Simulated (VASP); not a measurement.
# C in VASP: notebook

The runs below take C through relaxation of cell and atoms, single point, with revPBE+D3(BJ).

Everything below comes from runs of VASP 6.6.1. Logs are shortened: lines on timing, memory, paths and dates and some standing lists are left out, and cuts for length are marked.

## 1. The cell of the first run

The structure is hexagonal, space group P6_3mc (No. 186). The conventional cell has a = 2.470 Å, b = 2.470 Å, c = 6.790 Å, α = 90.00°, β = 90.00°, γ = 120.00°. C (site symmetry 3m) has 3 C at 1.43 Å within 1.9 Å. Within 1.9 Å of C (site symmetry 3m) lie 3 C at 1.43 Å.

## 2. Relaxation of cell and atoms, revPBE+D3(BJ)

Input file INCAR:

```
SYSTEM = C
ALGO = Normal
EDIFF = 1E-7
EDIFFG = -0.01
ENCUT = 600
GGA = RE
GGA_COMPAT = .FALSE.
IBRION = 2
ISIF = 3
ISMEAR = -1
IVDW = 12
LASPH = .TRUE.
LCHARG = .FALSE.
LREAL = .FALSE.
LWAVE = .FALSE.
NELM = 120
NELMIN = 4
NSW = 80
PREC = Accurate
SIGMA = 0.1
```

Input file KPOINTS:

```
k-points
0
G
  11 11 4
  0 0 0
```

Input file POSCAR:

```
C
1.0
    2.4700000000      0.0000000000      0.0000000000
   -1.2350000000      2.1390830000      0.0000000000
    0.0000000000      0.0000000000      6.7900000000
C
4
Direct
    0.0000000000      0.0000000000      0.0000000000
    0.0000000000      0.0000000000      0.5000000000
    0.3333333333      0.6666666667      0.0050000000
    0.6666666667      0.3333333333      0.5050000000
```

Potentials or basis: VASP PAW PBE potentials, release 64 (C).

The run is started by

```sh
cat potpaw_PBE.64/C/POTCAR > POTCAR
mpirun -np 1 vasp_std > vasp.out
```

OUTCAR:

```text
SYSTEM = C
   EDIFF = 1E-7
   EDIFFG = -0.01
   ENCUT = 600
   GGA = RE
   IBRION = 2
   ISIF = 3
   ISMEAR = -1
   IVDW = 12
   LASPH = .TRUE.
   LREAL = .FALSE.
   NELM = 120
   NELMIN = 4
   NSW = 80
   PREC = Accurate
 IVDW          = 12

 ion  position               nearest neighbor table
   1  0.000  0.000  0.000-   3 1.43   3 1.43   3 1.43
   2  0.000  0.000  0.500-   4 1.43   4 1.43   4 1.43
   3  0.333  0.667  0.005-   1 1.43   1 1.43   1 1.43
   4  0.667  0.333  0.505-   2 1.43   2 1.43   2 1.43

  LATTYP: Found a hexagonal cell.
 ALAT       =     2.4700000000
 C/A-ratio  =     2.7489878543

  Lattice vectors:

 A1 = (   2.4700000000,   0.0000000000,   0.0000000000)
 A2 = (  -1.2350000000,   2.1390830000,   0.0000000000)
 A3 = (   0.0000000000,   0.0000000000,   6.7900000000)

Analysis of symmetry for initial positions (statically):
=====================================================================
 Subroutine PRICEL returns:
 Original cell was already a primitive cell.

 Routine SETGRP: Setting up the symmetry group for a
 hexagonal supercell.

 Subroutine GETGRP returns: Found 12 space group operations
 (whereof  6 operations were pure point group operations)
 out of a pool of 24 trial point group operations.

The static configuration has the point symmetry C_3v.
 The point group associated with its full space group is C_6v.

Analysis of symmetry for dynamics (positions and initial velocities):
=====================================================================
 Subroutine PRICEL returns:
 Original cell was already a primitive cell.

 Routine SETGRP: Setting up the symmetry group for a
 hexagonal supercell.

 Subroutine GETGRP returns: Found 12 space group operations
 (whereof  6 operations were pure point group operations)
 out of a pool of 24 trial point group operations.

The dynamic configuration has the point symmetry C_3v.
 The point group associated with its full space group is C_6v.

 Subroutine INISYM returns: Found 12 space group operations
 (whereof  6 operations are pure point group operations),
 and found     1 'primitive' translations

----------------------------------------------------------------------------------------

                                     Primitive cell

  volume of cell :      35.8752

  direct lattice vectors                    reciprocal lattice vectors
     2.470000000  0.000000000  0.000000000     0.404858300  0.233745021  0.000000000
    -1.235000000  2.139083000  0.000000000     0.000000000  0.467490041  0.000000000
     0.000000000  0.000000000  6.790000000     0.000000000  0.000000000  0.147275405

  length of vectors
     2.470000000  2.470000219  6.790000000     0.467490083  0.467490041  0.147275405

  position of ions in fractional coordinates (direct lattice)
     0.000000000  0.000000000  0.000000000
     0.000000000  0.000000000  0.500000000
     0.333333333  0.666666667  0.005000000
     0.666666667  0.333333333  0.505000000

  ion indices of the primitive-cell ions
   primitive index   ion index
                 1           1
                 2           2
                 3           3
                 4           4

----------------------------------------------------------------------------------------

 KPOINTS: k-points

Automatic generation of k-mesh.
 Grid dimensions read from file:
 generate k-points for:   11   11    4

 Generating k-lattice:

  Cartesian coordinates                     Fractional coordinates (reciprocal lattice)
     0.036805300  0.021249547  0.000000000     0.090909091 -0.000000000  0.000000000
     0.000000000  0.042499095  0.000000000     0.000000000  0.090909091  0.000000000
     0.000000000  0.000000000  0.036818851     0.000000000  0.000000000  0.250000000

  Length of vectors
     0.042499098  0.042499095  0.036818851

  Shift w.r.t. Gamma in fractional coordinates (k-lattice)
     0.000000000  0.000000000  0.000000000

 Subroutine IBZKPT returns following result:
 ===========================================

 Found     48 irreducible k-points:

 Following reciprocal coordinates:
            Coordinates               Weight
  0.000000  0.000000  0.000000      1.000000
  0.090909  0.000000  0.000000      6.000000
  0.181818  0.000000  0.000000      6.000000
  0.272727  0.000000  0.000000      6.000000
  0.363636 -0.000000  0.000000      6.000000
  0.454545  0.000000  0.000000      6.000000
[... 16 lines left out ...]
  0.090909  0.090909  0.250000     12.000000
  0.181818  0.090909  0.250000     24.000000
 [... further k-points ...]
   k-points           NKPTS =     48   k-points in BZ     NKDIM =     48   number of bands    NBANDS=     12
   number of dos      NEDOS =    301   number of ions     NIONS =      4
   total plane-waves  NPLWV =  21600
   dimension x,y,z NGX =    20 NGY =   20 NGZ =   54
   dimension x,y,z NGXF=    40 NGYF=   40 NGZF=  108
   ions per type =               4
   NGX,Y,Z   is equivalent  to a cutoff of  13.46, 13.46, 13.22 a.u.
   NGXF,Y,Z  is equivalent  to a cutoff of  26.92, 26.92, 26.44 a.u.
 SYSTEM =  C
   PREC   = accura    normal or accurate (medium, high low for compatibility)
   ISTART =      0    job   : 0-new  1-cont  2-samecut
   ICHARG =      2    charge: 1-file 2-atom 10-const
   ISPIN  =      1    spin polarized calculation?
   LNONCOLLINEAR =      F non collinear calculations
   LSORBIT =      F    spin-orbit coupling
   LASPH  =      T    aspherical Exc in radial PAW
   ENCUT  =  600.0 eV  44.10 Ry    6.64 a.u.   4.93  4.93 13.56*2*pi/ulx,y,z
   NELM   =    120;   NELMIN=  4; NELMDL= -5     # of ELM steps
   EDIFF  = 0.1E-06   stopping-criterion for ELM
   LREAL  =      F    real-space projection
   EDIFFG = -.1E-01   stopping-criterion for IOM
   NSW    =     80    number of steps for IOM
   IBRION =      2    ionic relax: 0-MD 1-quasi-New 2-CG
   NFREE  =      1    steps in history (QN), initial steepest desc. (CG)
   ISIF   =      3    stress and relaxation
   ISYM   =      2    0-nonsym 1-usesym 2-fastsym
   POTIM  = 0.5000    time-step for ionic-motion
   TEBEG  =    0.0;   TEEND  =   0.0 temperature during run
   PSTRESS=    0.0 pullay stress
   NELECT =      16.0000    total number of electrons
   NUPDOWN=      -1.0000    fix difference up-down
   EMIN   =  10.00;   EMAX   =-10.00  energy-range for DOS
   EFERMI =   0.00;   METHOD = LEGACY
   ISMEAR =    -1;   SIGMA  =   0.10  broadening in eV -4-tet -1-fermi 0-gaus
   EFERMI_NEDOS =   21; number of points for ismear=-14 and -15
   IALGO  =     38    algorithm
   IMIX   =      4    mixing-type and parameters
     AMIX     =   0.40;   BMIX     =  1.00
     AMIX_MAG =   1.60;   BMIX_MAG =  1.00
  volume/ion in A,a.u.               =       8.97        60.52
  Fermi-wavevector in a.u.,A,eV,Ry     =   1.250787  2.363645 21.285882  1.564468
  Thomas-Fermi vector in A             =   2.384765
   LORBIT       =      0    0 simple, 1 ext, 2 COOP (PROOUT), +10 PAW based schemes
   GGA     = RE    functional components
   LHFCALC =     F    Hartree Fock is set to
   AEXX    =    0.0000 exact exchange contribution
   IVDW    =    12    specifies the selected vdW correction
   LEPSILON=     F    determine dielectric tensor
   LRPA    =     F    only Hartree local field effects (RPA)
 conjugate gradient relaxation of ions
 non-spin polarized calculation
  energy-cutoff  :      600.00
  volume of cell :       35.88
 maximum number of plane-waves:      1226
 NGX is ok and might be reduce to    20

--------------------------------------- Ionic step        1  -------------------------------------------

 number of electron      16.0000001 magnetization

 Free energy of the ion-electron system (eV)
  ---------------------------------------------------
  ext. energy  EPLUGINS =         0.00000000
  ---------------------------------------------------
  free energy    TOTEN  =       -35.37914984 eV

  energy without entropy =      -35.37888961  energy(sigma->0) =      -35.37901972

------------------------ aborting loop because EDIFF is reached ----------------------------------------

 Edisp (eV)   -1.23756

 E8    (eV) :    -0.7074

  FORCE on cell =-STRESS in cart. coord.  units (eV):
  Direction    XX          YY          ZZ          XY          YZ          ZX
  --------------------------------------------------------------------------------------
  -------------------------------------------------------------------------------------
  Total       0.14883     0.14883    -0.58635     0.00000     0.00000     0.00000
  in kB       6.64655     6.64655   -26.18617     0.00000     0.00000     0.00000
  external pressure =       -4.30 kB  Pullay stress =        0.00 kB
[... 103 lines left out ...]
  FREE ENERGIE OF THE ION-ELECTRON SYSTEM (eV)
  ---------------------------------------------------
  free  energy   TOTEN  =       -36.6380007989 eV

  energy  without entropy=      -36.6377356780  energy(sigma->0) =      -36.63786824

[... ionic steps 4 to 10 ...]

--------------------------------------- Ionic step       11  -------------------------------------------

 number of electron      16.0000000 magnetization

------------------------ aborting loop because EDIFF is reached ----------------------------------------

 Edisp (eV)   -1.34536

 E8    (eV) :    -0.7728
[... 73 lines left out ...]
  energy  without entropy=      -36.6561033748  energy(sigma->0) =      -36.65625324

--------------------------------------- Ionic step       13  -------------------------------------------

 number of electron      16.0000000 magnetization

 Free energy of the ion-electron system (eV)
  ---------------------------------------------------
  ext. energy  EPLUGINS =         0.00000000
  ---------------------------------------------------
  free energy    TOTEN  =       -35.31346625 eV

  energy without entropy =      -35.31316856  energy(sigma->0) =      -35.31331741

 E-fermi :   5.2717     XC(G=0): -10.5317

 val. band max:        4.6844914923   @ k =   0.3636   0.2727   0.0000
 cond. band min:       5.8963151589   @ k =   0.3636   0.2727   0.2500
 fundamental gap:      1.2118236666
 Fermi energy:         5.2717343535

 k-point     1 :       0.0000    0.0000    0.0000
  band No.  band energies     occupation
      1     -14.5076      2.00000
      2     -14.0652      2.00000
      3      -3.4715      2.00000
      4      -0.9448      2.00000
      5       2.2112      2.00000
      6       2.2112      2.00000
      7       2.2434      2.00000
      8       2.2434      2.00000
      9      10.2390      0.00000
     10      13.4977      0.00000
     11      13.4977      0.00000
     12      13.5796      0.00000
[... 331 lines left out ...]
 k-point    24 :       0.1818    0.0909    0.2500
  band No.  band energies     occupation
      1     -13.0793      2.00000
      2     -12.7907      2.00000
      3      -1.7035      2.00000
      4      -1.6197      2.00000
      5      -1.5218      2.00000
      6      -0.1049      2.00000
      7      -0.0489      2.00000
      8       0.1359      2.00000
      9      12.4638      0.00000
     10      12.7037      0.00000
     11      13.0128      0.00000
     12      13.9862      0.00000

 [... further k-points ...]

------------------------ aborting loop because EDIFF is reached ----------------------------------------

 Edisp (eV)   -1.34303

 E8    (eV) :    -0.7714

  FORCE on cell =-STRESS in cart. coord.  units (eV):
  Direction    XX          YY          ZZ          XY          YZ          ZX
  --------------------------------------------------------------------------------------
  -------------------------------------------------------------------------------------
  Total       0.00868     0.00868    -0.00550     0.00000     0.00000    -0.00000
  in kB       0.41414     0.41414    -0.26211     0.00000     0.00000    -0.00000
  external pressure =        0.19 kB  Pullay stress =        0.00 kB
[... 19 lines left out ...]
  FREE ENERGIE OF THE ION-ELECTRON SYSTEM (eV)
  ---------------------------------------------------
  free  energy   TOTEN  =       -36.6564960046 eV

  energy  without entropy=      -36.6561983087  energy(sigma->0) =      -36.65634716

 reached required accuracy - stopping structural energy minimisation
```

Run time: 2.9 min. Hardware: 1 thread of Intel Xeon (Emerald Rapids), shared host; peak memory 0.17 GiB.

What came out:

* Free energy: -36.6565 eV
* Relaxed volume: 8.40 Å³/atom
* Relaxed cell: a = 2.471 Å, b = 2.471 Å, c = 6.355 Å, α = 90.00°, β = 90.00°, γ = 120.00°
* Space group after relaxing (to 0.1 Å): P6_3/mmc (No. 194)
* Energy gained by relaxing: 9.9 meV/atom
* Ionic steps: 13
* Pressure after relaxing: 0.0 GPa
* Largest force after relaxing: 0.004 eV/Å
* Dispersion energy per atom: -0.336 eV

Forces on the atoms (eV/Å):
```
C    0.000  0.000 -0.004
C    0.000  0.000 -0.004
C    0.000  0.000  0.004
C    0.000  0.000  0.004
```

Step by step:
```tsv
step	energy change (eV)	largest force (eV/Å)	pressure (GPa)	volume (Å³)
1	0.0000	0.5566	-0.43	35.88
2	-0.0159	0.3217	-1.96	35.75
3	-0.0213	0.0253	-1.41	35.79
4	-0.0239	0.0420	0.66	35.41
5	-0.0240	0.0463	1.21	35.31
6	-0.0251	0.0445	1.19	35.23
7	-0.0282	0.0393	1.10	35.01
8	-0.0336	0.0290	0.95	34.57
9	-0.0394	0.0088	0.75	33.68
10	-0.0396	0.0039	0.73	33.46
11	-0.0396	0.0049	0.73	33.51
12	-0.0397	0.0028	-0.52	33.66
13	-0.0398	0.0037	0.02	33.59
```

Final structure:
```xyz
4
Lattice="2.4706 0.0000 0.0000 -1.2353 2.1396 0.0000 0.0000 0.0000 6.3550" Properties=species:S:1:pos:R:3 pbc="T T T"
C     0.0000    0.0000    0.0160
C     0.0000    0.0000    3.1935
C     0.0000    1.4264    0.0158
C     1.2353    0.7132    3.1933
```

Caveat: the PAW data sets were made with another functional, which shifts forces and pressure a little.

## 3. Single point, revPBE+D3(BJ)

This run uses another cell than the first one, of 8.46 Å³/atom.

Input file INCAR:

```
PREC = Accurate
ENCUT = 600
EDIFF = 1E-6
ISMEAR = -1
SIGMA = 0.1
LREAL = F
LASPH = T
NELM = 120
ALGO = Normal
ISIF = 2
LWAVE = F
LCHARG = T
GGA = RE
IVDW = 12
LELF = T
LVHAR = T
NBANDS = 16
GGA_COMPAT = F
```

Input file KPOINTS:

```
regular mesh
0
Gamma
  11 11 4
```

Input file POSCAR:

```
C
1.0
    2.4707457095      0.0000000000      0.0000000000
   -1.2353728548      2.1397285507      0.0000000000
    0.0000000000      0.0000000000      6.4004216043
C
4
Direct
    0.0000000000      0.0000000000      0.0024996473
    0.0000000000      0.0000000000      0.5024996473
    0.3333333333      0.6666666667      0.0025003527
    0.6666666667      0.3333333333      0.5025003527
```

Potentials or basis: VASP PAW PBE potentials, release 64 (C).

The run is started by

```sh
cat potpaw_PBE.64/C/POTCAR > POTCAR
mpirun -np 1 vasp_std > vasp.out
```

Wall time 41 s (1 thread of Intel Xeon 8481C, shared host); peak memory 0.17 GiB.

It converged, with:

- Free energy: -36.6510 eV
- Pressure: -0.1 GPa
- Dispersion energy per atom: -0.333 eV

Stress tensor (GPa, compression positive):
```
 0.08  0.00  0.00
 0.00  0.08  0.00
 0.00  0.00 -0.38
```

Caveat: the PAW data sets were made with another functional, which shifts forces and pressure a little.
